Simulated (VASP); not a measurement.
Input of a VASP 6.6.1 run:

File INCAR:

```
ALGO = Normal
EDIFF = 1E-6
ENCUT = 500
GGA_COMPAT = F
ISIF = 2
ISMEAR = -1
LASPH = T
LCHARG = F
LMAXMIX = 6
LREAL = F
LWAVE = F
NBANDS = 14
NELM = 200
PREC = Accurate
SIGMA = 0.1
```

File KPOINTS:

```
k-points
0
Gamma
  8 8 8
```

POSCAR

```
ThH2
1.0
   -2.0500000000      2.0500000000      2.5150000000
    2.0500000000     -2.0500000000      2.5150000000
    2.0500000000      2.0500000000     -2.5150000000
Th H
1 2
Direct
    0.0000000000      0.0000000000      0.0000000000
    0.7500000000      0.2500000000      0.5000000000
    0.2500000000      0.7500000000      0.5000000000
```

Potentials or basis: VASP PAW LDA potentials, release 64 (Th, H).

Run with:

```bash
$ cat potpaw_LDA.64/Th/POTCAR potpaw_LDA.64/H/POTCAR > POTCAR
$ mpirun -np 1 vasp_std > vasp.out
```

(1) What does it give for the band gap on the k mesh?

(2) What does it give for the pressure?

Answers

(1) zero (bands 7 and 8 overlap by 0.42 eV).

(2) -7.1 GPa.

Caveat: the cell stands under tension; spin-orbit coupling is left out, which moves the levels of the heavy elements.

The LDA single point behind this (3 atoms in its input) took 15 s of wall time on one MPI rank of Intel Xeon 6975P-C (Granite Rapids). The host was shared, so the time is rough.
